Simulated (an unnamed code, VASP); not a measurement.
Two plane-wave programs on Na

INCAR

```
SYSTEM = Na
PREC     = Accurate       ! precision mode
ENCUT    = 520            ! plane-wave cutoff, eV
EDIFF    = 1E-6           ! SCF threshold, eV
ISMEAR   = 0              ! smearing method
SIGMA    = 0.15           ! smearing width, eV
LREAL    = .False.        ! projectors in reciprocal space
LASPH    = .True.         ! aspherical terms in the spheres
NELM     = 80             ! most SCF steps
ALGO     = Fast           ! electronic algorithm
ISIF     = 2              ! what is computed and relaxed
LWAVE    = .False.        ! write WAVECAR
LCHARG   = .True.         ! write CHGCAR
GGA      = PS             ! functional
LELF     = .True.         ! ELF
LVHAR    = .True.       
NBANDS   = 10             ! bands
```

KPOINTS

```
Automatic mesh
0
Gamma
  16 16 16
  0 0 0
```

POSCAR

```
Na
1.0
   -2.1175000000      2.1175000000      2.0645625000
    2.1175000000     -2.1175000000      2.0645625000
    2.1175000000      2.1175000000     -2.0645625000
Na
1
Direct
    0.0000000000      0.0000000000      0.0000000000
```

Input for the unnamed code:

```yaml
crystal:
  lattice:
    - [-2.1175, 2.1175, 2.0645625]
    - [2.1175, -2.1175, 2.0645625]
    - [2.1175, 2.1175, -2.0645625]
  atoms:
    - { symbol: Na, position: [0.0, 0.0, 0.0] }
basis:
  ecutwfc: 420
kpoints:
  mp_grid: { grid: [16, 16, 16] }
hamiltonian:
  xc: pbesol
scf:
  occupations: { method: gaussian, width: 0.15 }
output:
  forces: true
  stress: true
  eigenvalues: true
```

Change from the starting cell: strain +0.000 along x and y, -0.025 along z, atoms carried along.

Alike in both runs: task single point; functional PBEsol; k mesh 16 × 16 × 16; occupations gaussian, width 0.15 eV; no spin polarisation.

|  | VASP | unnamed code |
| --- | --- | --- |
| version | VASP 6.6.1 | unnamed code |
| potentials or method | VASP PAW PBE potentials, release 64 (Na_pv) | scalar-relativistic, plane waves, PAW |
| plane-wave cutoff (eV) | 520 | 420 |
| valence electrons in the cell | 7 | 9 |

```csv
,VASP,unnamed code,unnamed code less VASP
gap on the k mesh at the Fermi level (eV),none,none,-
pressure (GPa),-0.1,-0.2,-0.03
```

VASP's potentials were made for PBE, not for PBEsol. A gap of «none» marks a metal or a gap that the smearing closes. VASP's potentials hold 7 valence electrons a cell and the unnamed code's 9, so a difference there can come from the potentials and not from the codes.
